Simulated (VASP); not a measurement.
Wanted: the native input for a VASP 6.6.1 run.

- Task: relaxation of cell and atoms
- Functional: PBE
- Potentials or basis: VASP PAW PBE potentials, release 64 (Ge_d, W_sv)
- Cutoff: 600 eV
- k mesh: 4 × 4 × 6
- Occupations: gaussian, width 0.1 eV
- Spin: no spin polarisation
- Dipole correction: no
- Further INCAR settings: ALGO = Normal; EDIFF = 1e-07; IBRION = 2; EDIFFG = -0.04; NSW = 90; ISIF = 3

The structure of Ge5W lies in POSCAR:

```
Ge5W
1.0
    6.2073492978      0.0000000000      0.0000000000
    0.0000000000      6.2073492978      0.0000000000
    0.0000000000      0.0000000000      3.4522153141
Ge W
5 1
Direct
    0.0000000000      0.0000000000      0.0000000000
    0.3117873954      0.0000000000      0.5000000000
    0.6882126046      0.0000000000      0.5000000000
    0.0000000000      0.3117873954      0.5000000000
    0.0000000000      0.6882126046      0.5000000000
    0.5000000000      0.5000000000      0.5000000000
```

The cell was generated, and may not be a known phase.

These files were run (other wordings do the same):

INCAR

```
SYSTEM = Ge5W
PREC = Accurate
ENCUT = 600
EDIFF = 1E-7
ISMEAR = 0
SIGMA = 0.1
LREAL = .FALSE.
LASPH = .TRUE.
NELM = 100
ALGO = Normal
ISIF = 3
LWAVE = .FALSE.
LCHARG = .FALSE.
GGA = PE
IBRION = 2
NSW = 90
EDIFFG = -0.04
```

KPOINTS

```
regular mesh
0
G
  4 4 6
  0 0 0
```

Potentials or basis: VASP PAW PBE potentials, release 64 (Ge_d, W_sv).

The run is started by

```bash
$ cat potpaw_PBE.64/Ge_d/POTCAR potpaw_PBE.64/W_sv/POTCAR > POTCAR
$ mpirun -np 1 vasp_std > vasp.out
```

It gave:

| Quantity | Value |
| --- | --- |
| Relaxed volume | 21.75 Å³/atom |
| Relaxed cell | a = 6.293 Å, b = 6.293 Å, c = 3.295 Å, α = 90.00°, β = 90.00°, γ = 90.00° |
| Space group after relaxing (to 0.1 Å) | P4/mmm (No. 123) |
| Energy gained by relaxing | 6.6 meV/atom |
| Ionic steps | 5 |
| Pressure after relaxing | 0.2 GPa |
| Largest force after relaxing | 0.014 eV/Å |
| Band gap on the k mesh | zero (bands 42 and 43 overlap by 1.74 eV) |

Caveat: spin-orbit coupling is left out, which moves the levels of the heavy elements.

It took 8.6 min on 1 thread of AMD EPYC 9R45 (Zen 5) (shared host), peak memory 0.32 GiB.
